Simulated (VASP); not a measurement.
A run of VASP 6.6.1 is set up as follows.

INCAR

```
ALGO     = Normal         # electronic algorithm
EDIFF    = 1E-7           # SCF threshold, eV
EDIFFG   = -0.04          # ionic threshold
ENCUT    = 600            # plane-wave cutoff, eV
GGA      = PE             # functional
GGA_COMPAT= F            
IBRION   = 2              # ionic algorithm
ISIF     = 3              # what is computed and relaxed
ISMEAR   = 0              # smearing method
LASPH    = T              # aspherical terms in the spheres
LCHARG   = F              # write CHGCAR
LREAL    = F              # projectors in reciprocal space
LWAVE    = F              # write WAVECAR
NELM     = 120            # most SCF steps
NELMIN   = 4            
NSW      = 90             # ionic steps
PREC     = Accurate       # precision mode
SIGMA    = 0.1            # smearing width, eV
```

File KPOINTS:

```
k-points
0
Gamma
  6 6 6
```

File POSCAR:

```
Be4Ag
1.0
    3.5856524300      0.0000000000      0.0000000000
    0.0000000000      3.5856524300      0.0000000000
    0.0000000000      0.0000000000      3.5856524300
Be Ag
4 1
Direct
    0.5000000000      0.5000000000      0.5000000000
    0.0000000000      0.5000000000      0.5000000000
    0.5000000000      0.0000000000      0.5000000000
    0.5000000000      0.5000000000      0.0000000000
    0.0000000000      0.0000000000      0.0000000000
```

Potentials or basis: VASP PAW PBE potentials, release 64 (Be, Ag).

Run with:

```sh
$ cat potpaw_PBE.64/Be/POTCAR potpaw_PBE.64/Ag/POTCAR > POTCAR
$ mpirun -np 1 vasp_std > vasp.out
```

(1) Estimate the relaxed volume.

(2) Predict the band gap on the k mesh.

Results:

(1) 11.47 Å³/atom.

(2) zero (an odd number of electrons rules out a gap without spin polarisation).

Caveat: the volume moved by over 15 % at a fixed basis, so the end points are rough.

Run time: the PBE cell relaxation behind this (5 atoms in its input) took 22 s on one MPI rank of Intel Xeon 8481C. The host was shared with other jobs.
